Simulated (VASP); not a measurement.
Write the native input for VASP 6.6.1 that does the following.

| Property | Result |
| --- | --- |
| Task | relaxation of cell and atoms |
| Functional | PBEsol |
| Potentials or basis | VASP PAW PBE potentials, release 64 (Pd) |
| Cutoff | 500 eV |
| k mesh | 18 × 18 × 18 |
| Occupations | gaussian, width 0.1 eV |
| Spin | no spin polarisation |
| Dipole correction | no |
| Further INCAR settings | ALGO = Normal; EDIFF = 1e-07; IBRION = 2; EDIFFG = -0.002; NSW = 100; ISIF = 3 |

The structure of Pd lies in POSCAR:

```
Pd
1.0
    0.0000000000      1.9400000000      1.9400000000
    1.9400000000      0.0000000000      1.9400000000
    1.9400000000      1.9400000000      0.0000000000
Pd
1
Direct
    0.0000000000      0.0000000000      0.0000000000
```

One way to write it, as run:

INCAR

```
ALGO = Normal
EDIFF = 1E-7
EDIFFG = -0.002
ENCUT = 500
GGA = PS
GGA_COMPAT = F
IBRION = 2
ISIF = 3
ISMEAR = 0
LASPH = T
LCHARG = F
LREAL = F
LWAVE = F
NELM = 120
NELMIN = 4
NSW = 100
PREC = Accurate
SIGMA = 0.1
```

KPOINTS

```
k-points
0
Gamma
  18 18 18
```

Potentials or basis: VASP PAW PBE potentials, release 64 (Pd).

Launch:

```console
$ cat potpaw_PBE.64/Pd/POTCAR > POTCAR
$ mpirun -np 1 vasp_std > vasp.out
```

It gave:

- Relaxed volume: 14.52 Å³/atom
- Relaxed cell: a = 2.739 Å, b = 2.739 Å, c = 2.739 Å, α = 60.00°, β = 60.00°, γ = 60.00°
- Space group after relaxing (to 0.1 Å): Fm-3m (No. 225)
- Energy gained by relaxing: 0.3 meV/atom
- Ionic steps: 3
- Pressure after relaxing: 0.0 GPa
- Band gap on the k mesh: zero (bands 5 and 6 overlap by 1.63 eV)

Caveat: the PAW data sets were made with another functional, which shifts forces and pressure a little.

Run time: 69 s on 1 thread of Intel Xeon 8481C (shared host), peak memory 0.15 GiB.
